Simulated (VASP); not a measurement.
# TiSe (Pm-3m) in VASP: notebook

Aim: see how the results for TiSe move with the level of theory and the settings. Levels: B3LYP, HSE06. Tasks: relaxation of cell and atoms.

Program: VASP 6.6.1. These are calculated values, not measurements. Logs are shortened: lines on timing, memory, paths and dates and some standing lists are left out, and cuts for length are marked.

### Step 1. The cell of the first run

The structure is cubic, space group Pm-3m (No. 221). Conventional cell: a = 3.204 Å, b = 3.204 Å, c = 3.204 Å, α = 90.00°, β = 90.00°, γ = 90.00°. Ti (site symmetry m-3m) has 8 Se at 2.77 Å and 6 Ti at 3.20 Å within 3.7 Å. Se (site symmetry m-3m) has 8 Ti at 2.77 Å and 6 Se at 3.20 Å within 3.7 Å.

### Step 2. Relaxation of cell and atoms, B3LYP

File POSCAR:

```
TiSe
1.0
    3.2035900000      0.0000000000      0.0000000000
    0.0000000000      3.2035900000      0.0000000000
    0.0000000000      0.0000000000      3.2035900000
Ti Se
1 1
Direct
    0.0000000000      0.0000000000      0.0000000000
    0.5000000000      0.5000000000      0.5000000000
```

File INCAR.step1:

```
PREC = Accurate
ENCUT = 500
EDIFF = 1E-5
ISMEAR = -1
SIGMA = 0.05
LREAL = F
LASPH = T
NELM = 120
ALGO = Normal
LWAVE = T
LCHARG = F
GGA = PE
NBANDS = 16
GGA_COMPAT = F
IBRION = 2
ISIF = 3
EDIFFG = -0.005
NELMIN = 4
NSW = 100
```

File INCAR.step2:

```
PREC = Accurate
ENCUT = 500
EDIFF = 1E-7
ISMEAR = -1
SIGMA = 0.05
LREAL = F
LASPH = T
NELM = 120
ALGO = Normal
ISIF = 3
LWAVE = F
LCHARG = F
GGA = B3
LHFCALC = T
AEXX = 0.2
AGGAX = 0.72
AGGAC = 0.81
ALDAC = 0.19
PRECFOCK = Normal
IBRION = 2
NSW = 60
EDIFFG = -0.01
ISTART = 1
GGA_COMPAT = F
NELMIN = 4
```

File KPOINTS:

```
regular mesh
0
Gamma
  4 4 4
```

Potentials or basis: VASP PAW PBE potentials, release 64 (Ti_sv, Se).

Run with:

```
> cat potpaw_PBE.64/Ti_sv/POTCAR potpaw_PBE.64/Se/POTCAR > POTCAR
> cp INCAR.step1 INCAR
> mpirun -np 1 vasp_std > vasp.out
> cp INCAR.step2 INCAR
> mpirun -np 1 vasp_std > vasp.out
```

OUTCAR:

```text
PREC = Accurate
   ENCUT = 500
   EDIFF = 1E-7
   ISMEAR = -1
   LREAL = F
   LASPH = T
   NELM = 120
   ISIF = 3
   GGA = B3
   LHFCALC = T
   AEXX = 0.2
   PRECFOCK = Normal
   IBRION = 2
   NSW = 60
   EDIFFG = -0.01
   ISTART = 1
   NELMIN = 4

 ion  position               nearest neighbor table
   1  0.000  0.000  0.000-   2 2.77   2 2.77   2 2.77   2 2.77   2 2.77   2 2.77   2 2.77   2 2.77

   2  0.500  0.500  0.500-   1 2.77   1 2.77   1 2.77   1 2.77   1 2.77   1 2.77   1 2.77   1 2.77

  LATTYP: Found a simple cubic cell.
 ALAT       =     3.2035900000

  Lattice vectors:

 A1 = (   3.2035900000,   0.0000000000,   0.0000000000)
 A2 = (   0.0000000000,   3.2035900000,   0.0000000000)
 A3 = (   0.0000000000,   0.0000000000,   3.2035900000)

Analysis of symmetry for initial positions (statically):
=====================================================================
 Subroutine PRICEL returns:
 Original cell was already a primitive cell.

 Routine SETGRP: Setting up the symmetry group for a
 simple cubic supercell.

 Subroutine GETGRP returns: Found 48 space group operations
 (whereof 48 operations were pure point group operations)
 out of a pool of 48 trial point group operations.

The static configuration has the point symmetry O_h .

Analysis of symmetry for dynamics (positions and initial velocities):
=====================================================================
 Subroutine PRICEL returns:
 Original cell was already a primitive cell.

 Routine SETGRP: Setting up the symmetry group for a
 simple cubic supercell.

 Subroutine GETGRP returns: Found 48 space group operations
 (whereof 48 operations were pure point group operations)
 out of a pool of 48 trial point group operations.

The dynamic configuration has the point symmetry O_h .

 Subroutine INISYM returns: Found 48 space group operations
 (whereof 48 operations are pure point group operations),
 and found     1 'primitive' translations

----------------------------------------------------------------------------------------

                                     Primitive cell

  volume of cell :      32.8784

  direct lattice vectors                    reciprocal lattice vectors
     3.203590000  0.000000000  0.000000000     0.312149807  0.000000000  0.000000000
     0.000000000  3.203590000  0.000000000     0.000000000  0.312149807  0.000000000
     0.000000000  0.000000000  3.203590000     0.000000000  0.000000000  0.312149807

  length of vectors
     3.203590000  3.203590000  3.203590000     0.312149807  0.312149807  0.312149807

  position of ions in fractional coordinates (direct lattice)
     0.000000000  0.000000000  0.000000000
     0.500000000  0.500000000  0.500000000

  ion indices of the primitive-cell ions
   primitive index   ion index
                 1           1
                 2           2

----------------------------------------------------------------------------------------

 KPOINTS: regular mesh

Automatic generation of k-mesh.
 Grid dimensions read from file:
 generate k-points for:    4    4    4

 Generating k-lattice:

  Cartesian coordinates                     Fractional coordinates (reciprocal lattice)
     0.078037452  0.000000000  0.000000000     0.250000000  0.000000000  0.000000000
     0.000000000  0.078037452  0.000000000     0.000000000  0.250000000  0.000000000
     0.000000000  0.000000000  0.078037452     0.000000000  0.000000000  0.250000000

  Length of vectors
     0.078037452  0.078037452  0.078037452

  Shift w.r.t. Gamma in fractional coordinates (k-lattice)
     0.000000000  0.000000000  0.000000000

 Subroutine IBZKPT returns following result:
 ===========================================

 Found     10 irreducible k-points:

 Following reciprocal coordinates:
            Coordinates               Weight
  0.000000  0.000000  0.000000      1.000000
  0.250000  0.000000  0.000000      6.000000
  0.500000  0.000000  0.000000      3.000000
  0.250000  0.250000  0.000000     12.000000
  0.500000  0.250000  0.000000     12.000000
  0.500000  0.500000  0.000000      3.000000
  0.250000  0.250000  0.250000      8.000000
  0.500000  0.250000  0.250000     12.000000
  0.500000  0.500000  0.250000      6.000000
  0.500000  0.500000  0.500000      1.000000
   k-points           NKPTS =     10   k-points in BZ     NKDIM =     64   number of bands    NBANDS=     13
   number of dos      NEDOS =    301   number of ions     NIONS =      2
   total plane-waves  NPLWV =  13824
   dimension x,y,z NGX =    24 NGY =   24 NGZ =   24
   dimension x,y,z NGXF=    48 NGYF=   48 NGZF=   48
   ions per type =               1   1
   NGX,Y,Z   is equivalent  to a cutoff of  12.45, 12.45, 12.45 a.u.
   NGXF,Y,Z  is equivalent  to a cutoff of  24.91, 24.91, 24.91 a.u.
 SYSTEM =  unknown system
   PREC   = accura    normal or accurate (medium, high low for compatibility)
   ISTART =      1    job   : 0-new  1-cont  2-samecut
   ICHARG =      0    charge: 1-file 2-atom 10-const
   ISPIN  =      1    spin polarized calculation?
   LNONCOLLINEAR =      F non collinear calculations
   LSORBIT =      F    spin-orbit coupling
   LASPH  =      T    aspherical Exc in radial PAW
   ENCUT  =  500.0 eV  36.75 Ry    6.06 a.u.   5.84  5.84  5.84*2*pi/ulx,y,z
   NELM   =    120;   NELMIN=  4; NELMDL=  0     # of ELM steps
   EDIFF  = 0.1E-06   stopping-criterion for ELM
   LREAL  =      F    real-space projection
   EDIFFG = -.1E-01   stopping-criterion for IOM
   NSW    =     60    number of steps for IOM
   IBRION =      2    ionic relax: 0-MD 1-quasi-New 2-CG
   NFREE  =      1    steps in history (QN), initial steepest desc. (CG)
   ISIF   =      3    stress and relaxation
   ISYM   =      3    0-nonsym 1-usesym 2-fastsym
   POTIM  = 0.5000    time-step for ionic-motion
   TEBEG  =    0.0;   TEEND  =   0.0 temperature during run
   PSTRESS=    0.0 pullay stress
   NELECT =      18.0000    total number of electrons
   NUPDOWN=      -1.0000    fix difference up-down
   EMIN   =  10.00;   EMAX   =-10.00  energy-range for DOS
   EFERMI =   0.00;   METHOD = LEGACY
   ISMEAR =    -1;   SIGMA  =   0.05  broadening in eV -4-tet -1-fermi 0-gaus
   EFERMI_NEDOS =   21; number of points for ismear=-14 and -15
   IALGO  =     38    algorithm
   IMIX   =      1    mixing-type and parameters
     AMIX     =   0.40;   BMIX     =  1.00
     AMIX_MAG =   1.60;   BMIX_MAG =  1.00
  volume/ion in A,a.u.               =      16.44       110.94
  Fermi-wavevector in a.u.,A,eV,Ry     =   1.339251  2.530818 24.403328  1.793594
  Thomas-Fermi vector in A             =   2.467658
   LORBIT       =      0    0 simple, 1 ext, 2 COOP (PROOUT), +10 PAW based schemes
   GGA     = B3    functional components
   LHFCALC =     T    Hartree Fock is set to
   PRECFOCK=normal    Normal, Fast or Accurate (Low or Medium for compatibility)
   ENCUT4O =  -1.0   cutoff for four orbital integrals eV
   NKREDX  =     1    reduce k-point grid by
   NKREDY  =     1    reduce k-point grid by
   NKREDZ  =     1    reduce k-point grid by
   AEXX    =    0.2000 exact exchange contribution
   HFSCREEN=    0.0000 screening length (either q_TF or 0.3 A-1)
   HFSCREENC=   0.0000 screening length for correlation (either q_TF or 0.3 A-1)
   ENCUTFOCK=  -1.0 apply spherical cutoff to Coloumb kernel
   IVDW    =     0    specifies the selected vdW correction
   LEPSILON=     F    determine dielectric tensor
   LRPA    =     F    only Hartree local field effects (RPA)
 conjugate gradient relaxation of ions
 non-spin polarized calculation
  energy-cutoff  :      500.00
  volume of cell :       32.88
 maximum number of plane-waves:       856
 NGX is ok and might be reduce to    24
  NGX = 18; NGY = 18; NGZ = 18

--------------------------------------- Ionic step        1  -------------------------------------------

 number of electron      17.9999992 magnetization

 Free energy of the ion-electron system (eV)
  ---------------------------------------------------
  ext. energy  EPLUGINS =         0.00000000
  ---------------------------------------------------
  free energy    TOTEN  =       -14.71886583 eV

  energy without entropy =      -14.71860700  energy(sigma->0) =      -14.71873642

------------------------ aborting loop because EDIFF is reached ----------------------------------------

  FORCE on cell =-STRESS in cart. coord.  units (eV):
  Direction    XX          YY          ZZ          XY          YZ          ZX
  --------------------------------------------------------------------------------------
  -------------------------------------------------------------------------------------
  Total        0.8904254      0.8904254      0.8904254     -0.0000000      0.0000000     -0.0000000
  in kB       43.3907697     43.3907697     43.3907697     -0.0000000      0.0000000     -0.0000000
  external PRESSURE =      43.3907697 kB  Pullay stress =       0.0000000 kB
[... 57 lines left out ...]
  energy  without entropy=      -14.7261263966  energy(sigma->0) =      -14.72626753

--------------------------------------- Ionic step        3  -------------------------------------------

 number of electron      18.0000006 magnetization

 Free energy of the ion-electron system (eV)
  ---------------------------------------------------
  ext. energy  EPLUGINS =         0.00000000
  ---------------------------------------------------
  free energy    TOTEN  =       -14.73502638 eV

  energy without entropy =      -14.73475522  energy(sigma->0) =      -14.73489080

 E-fermi :   8.9099     XC(G=0):  -9.1002

 val. band max:        8.5823932022   @ k =   0.2500   0.2500   0.2500
 cond. band min:       9.2376913309   @ k =   0.2500   0.2500   0.2500
 fundamental gap:      0.6552981288
 Fermi energy:         8.9099232491

 k-point     1 :       0.0000    0.0000    0.0000
  band No.  band energies     occupation
      1     -52.5451      2.00000
      2     -27.6497      2.00000
      3     -27.6473      2.00000
      4     -27.5068      2.00000
      5      -8.3783      2.00000
      6       6.5792      2.00000
      7       6.6474      2.00000
      8       6.6539      2.00000
      9       6.6700      2.00000
     10       6.6701      2.00000
     11      11.0769      0.00000
     12      11.2276      0.00000
     13      11.2301      0.00000
[... 171 lines left out ...]
  FREE ENERGIE OF THE ION-ELECTRON SYSTEM (eV)
  ---------------------------------------------------
  free  energy   TOTEN  =       -14.7350263822 eV

  energy  without entropy=      -14.7347552220  energy(sigma->0) =      -14.73489080

 reached required accuracy - stopping structural energy minimisation
```

Run time: 32 min. Hardware: 1 thread of Oxide Virtual Turin-like, shared host; peak memory 0.12 GiB.

What came out:

```
Free energy                           : -14.7350 eV
Relaxed volume                        : 17.05 Å³/atom
Relaxed cell                          : a = 3.243 Å, b = 3.243 Å, c = 3.243 Å, α = 90.00°, β = 90.00°, γ = 90.00°
Space group after relaxing (to 0.1 Å) : Pm-3m (No. 221)
Energy gained by relaxing             : 8.1 meV/atom
Ionic steps                           : 3
Pressure after relaxing               : -0.1 GPa
Band gap on the k mesh                : zero (bands 9 and 10 overlap by 4.69 eV)
```

Step by step:
```tsv
step	energy change (eV)	largest force (eV/Å)	pressure (GPa)	volume (Å³)
1	0.0000	0.0000	4.34	32.88
2	-0.0075	0.0000	-2.84	35.04
3	-0.0162	0.0000	-0.06	34.11
```

Final structure:
```xyz
2
Lattice="3.2429 0.0000 0.0000 0.0000 3.2429 0.0000 0.0000 0.0000 3.2429" Properties=species:S:1:pos:R:3 pbc="T T T"
Ti    0.0000    0.0000    0.0000
Se    1.6215    1.6215    1.6215
```

Levels at points of the mesh, in eV from the Fermi level:
| k point | band 5 | band 6 | band 7 | band 8 | band 9 | band 10 | band 11 | band 12 | band 13 |
| --- | --- | --- | --- | --- | --- | --- | --- | --- | --- |
| (0.00, 0.00, 0.00) | -17.29 | -2.33 | -2.26 | -2.26 | -2.24 | -2.24 | 2.17 | 2.32 | 2.32 |
| (0.50, 0.00, 0.00) | -15.84 | -8.70 | -3.04 | -3.00 | -1.69 | 2.40 | 2.58 | 4.39 | 4.50 |
| (0.50, 0.50, 0.00) | -15.09 | -6.64 | -6.64 | -2.39 | -0.58 | 1.22 | 1.23 | 1.77 | 2.58 |
| (0.50, 0.50, 0.50) | -13.75 | -6.85 | -6.78 | -6.78 | 2.45 | 2.53 | 3.10 | 3.10 | 3.20 |

Caveat: the k points lie up to 0.48 Å⁻¹ apart in the final cell, too coarse for converged energies and pressures of a metal; the PAW data sets were made with another functional, which shifts forces and pressure a little.

### Step 3. Relaxation of cell and atoms, HSE06

POSCAR is that of step 2.

File INCAR.step1:

```
SYSTEM = TiSe
PREC     = Accurate       ! precision mode
ENCUT    = 500            ! plane-wave cutoff, eV
EDIFF    = 1E-5           ! SCF threshold, eV
ISMEAR   = -1             ! smearing method
SIGMA    = 0.05           ! smearing width, eV
LREAL    = .FALSE.        ! projectors in reciprocal space
LASPH    = .TRUE.         ! aspherical terms in the spheres
NELM     = 120            ! most SCF steps
ALGO     = Normal         ! electronic algorithm
LWAVE    = .TRUE.         ! write WAVECAR
LCHARG   = .FALSE.        ! write CHGCAR
GGA      = PE             ! functional
NBANDS   = 16             ! bands
GGA_COMPAT= .FALSE.      
IBRION   = 2              ! ionic algorithm
ISIF     = 3              ! what is computed and relaxed
EDIFFG   = -0.005         ! ionic threshold
NELMIN   = 4            
NSW      = 100            ! ionic steps
```

File INCAR.step2:

```
SYSTEM = TiSe
PREC     = Accurate       ! precision mode
ENCUT    = 500            ! plane-wave cutoff, eV
EDIFF    = 1E-7           ! SCF threshold, eV
ISMEAR   = -1             ! smearing method
SIGMA    = 0.05           ! smearing width, eV
LREAL    = .FALSE.        ! projectors in reciprocal space
LASPH    = .TRUE.         ! aspherical terms in the spheres
NELM     = 120            ! most SCF steps
ALGO     = Normal         ! electronic algorithm
ISIF     = 3              ! what is computed and relaxed
LWAVE    = .FALSE.        ! write WAVECAR
LCHARG   = .FALSE.        ! write CHGCAR
GGA      = PE             ! functional
LHFCALC  = .TRUE.         ! exact exchange
HFSCREEN = 0.2079         ! screening, 1/A
PRECFOCK = Normal       
IBRION   = 2              ! ionic algorithm
NSW      = 60             ! ionic steps
EDIFFG   = -0.01          ! ionic threshold
ISTART   = 1            
GGA_COMPAT= .FALSE.      
NELMIN   = 4
```

File KPOINTS:

```
Automatic mesh
0
G
  4 4 4
  0 0 0
```

Potentials or basis: VASP PAW PBE potentials, release 64 (Ti_sv, Se).

Run with:

```
> cat potpaw_PBE.64/Ti_sv/POTCAR potpaw_PBE.64/Se/POTCAR > POTCAR
> cp INCAR.step1 INCAR
> mpirun -np 1 vasp_std > vasp.out
> cp INCAR.step2 INCAR
> mpirun -np 1 vasp_std > vasp.out
```

It took 15 min on 1 thread of Oxide Virtual Turin-like, shared host; peak memory 0.22 GiB.

It converged, with:

```
Free energy                           : -15.6940 eV
Relaxed volume                        : 16.14 Å³/atom
Relaxed cell                          : a = 3.184 Å, b = 3.184 Å, c = 3.184 Å, α = 90.00°, β = 90.00°, γ = 90.00°
Space group after relaxing (to 0.1 Å) : Pm-3m (No. 221)
Energy gained by relaxing             : 2.1 meV/atom
Ionic steps                           : 3
Pressure after relaxing               : 0.0 GPa
Band gap on the k mesh                : zero (bands 9 and 10 overlap by 4.68 eV)
```

The path:
```
step  energy change (eV)  largest force (eV/Å)  pressure (GPa)  volume (Å³)
   1              0.0000                0.0000           -2.23        32.88
   2             -0.0012                0.0000            1.97        31.80
   3             -0.0042                0.0000            0.03        32.29
```

Final structure:
```
CELL_PARAMETERS angstrom
3.18433 0.00000 0.00000
0.00000 3.18433 0.00000
0.00000 0.00000 3.18433
ATOMIC_POSITIONS crystal
Ti 0.00000 0.00000 0.00000
Se 0.50000 0.50000 0.50000
```

Levels at points of the mesh, in eV from the Fermi level:
```tsv
k point	band 6	band 7	band 8	band 9	band 10	band 11	band 12	band 13
(0.00, 0.00, 0.00)	-2.33	-2.33	-2.06	-2.06	-2.06	2.24	2.24	2.24
(0.50, 0.00, 0.00)	-9.18	-2.89	-2.89	-1.52	2.47	2.53	4.72	4.72
(0.50, 0.50, 0.00)	-6.92	-6.92	-2.43	-0.17	0.96	0.96	1.86	2.65
(0.50, 0.50, 0.50)	-7.12	-7.12	-7.12	2.62	2.62	2.62	2.62	2.62
```

Caveat: the k points lie up to 0.49 Å⁻¹ apart in the final cell, too coarse for converged energies and pressures of a metal; the PAW data sets were made with another functional, which shifts forces and pressure a little.

The gap in the log of VASP goes by the Fermi energy; the results here count the filled bands.